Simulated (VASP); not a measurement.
A run of VASP 6.6.1 is set up as follows.

File INCAR:

```
PREC = Accurate
ENCUT = 600
EDIFF = 1E-6
ISMEAR = 0
SIGMA = 0.05
LREAL = False
LASPH = True
NELM = 120
ALGO = Normal
ISIF = 2
LWAVE = False
LCHARG = False
GGA = CA
NBANDS = 18
GGA_COMPAT = False
```

The input KPOINTS:

```
Automatic mesh
0
Gamma
  8 8 8
```

POSCAR

```
HfO2
1.0
    0.0000000000      2.3529000000      2.4552000000
    2.3529000000      0.0000000000      2.4552000000
    2.3529000000      2.3529000000      0.0000000000
Hf O
1 2
Direct
    0.0000000000      0.0000000000      0.0000000000
    0.2500000000      0.2500000000      0.2500000000
    0.7500000000      0.7500000000      0.7500000000
```

Potentials or basis: VASP PAW LDA potentials, release 64 (Hf_pv, O).

Launch:

```sh
$ cat potpaw_LDA.64/Hf_pv/POTCAR potpaw_LDA.64/O/POTCAR > POTCAR
$ mpirun -np 1 vasp_std > vasp.out
```

Q: What does it give for the band gap on the k mesh?

A: 3.44 eV (least direct gap 3.77 eV).

Q: What does it give for the pressure?

A: 48.6 GPa.

Stress tensor (GPa, compression positive):
```
57.03  0.00  0.00
 0.00 57.03  0.00
 0.00  0.00 31.82
```

Caveat: the cell differs from its parent crystal (strain -0.080 along x and y, -0.040 along z); the stress differs along the axes, from 32 to 57 GPa; spin-orbit coupling is left out, which moves the levels of the heavy elements. A k mesh can miss the band edges.

The LDA single point behind this (3 atoms in its input) took 36 s of wall time on one MPI rank of Intel Xeon 8481C. The host was shared with other jobs.
